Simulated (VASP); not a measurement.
Input of a VASP 6.6.1 run:

INCAR

```
SYSTEM = K
ALGO     = Normal         ! electronic algorithm
EDIFF    = 1E-6           ! SCF threshold, eV
ENCUT    = 520            ! plane-wave cutoff, eV
GGA      = PS             ! functional
ISIF     = 2              ! what is computed and relaxed
ISMEAR   = 0              ! smearing method
LASPH    = .TRUE.         ! aspherical terms in the spheres
LCHARG   = .TRUE.         ! write CHGCAR
LELF     = .TRUE.         ! ELF
LREAL    = .FALSE.        ! projectors in reciprocal space
LVHAR    = .TRUE.       
LWAVE    = .FALSE.        ! write WAVECAR
NBANDS   = 16             ! bands
NELM     = 60             ! most SCF steps
PREC     = Accurate       ! precision mode
SIGMA    = 0.1            ! smearing width, eV
```

KPOINTS

```
k-points
0
G
  4 4 2
  0 0 0
```

Contents of POSCAR:

```
K
1.0
    4.3974029073      0.0335926847     -0.0086394276
    0.0321271819      4.4186442642      0.0138153384
   -2.1697769485     -2.1783993724      8.0095325755
K
2
Direct
    0.4054566042      0.6336452586      0.7554036929
    0.5985374500      0.3586943875      0.2321180271
```

Potentials or basis: VASP PAW PBE potentials, release 64 (K_sv).

Launch:

```sh
$ cat potpaw_PBE.64/K_sv/POTCAR > POTCAR
$ mpirun -np 1 vasp_std > vasp.out
```

Problem. What does it give for the largest force?

Solution. 0.073 eV/Å.

Problem. Predict the band gap on the k mesh.

Solution. Zero (band 9 reaches 1.05 eV, above the bottom of band 10 at -1.63 eV).

Problem. What does it give for the pressure?

Solution. -0.1 GPa.

Stress tensor (GPa, compression positive):
```
-0.08 -0.10  0.01
-0.10  0.03  0.12
 0.01  0.12 -0.28
```

Caveat: the k points lie up to 0.39 Å⁻¹ apart; the PAW data sets were made with another functional, which shifts forces and pressure a little.

Run time: the PBEsol single point behind this (2 atoms in its input) took 17 s of wall time on one MPI rank of Intel Xeon 6975P-C (Granite Rapids). The host was shared with other jobs.
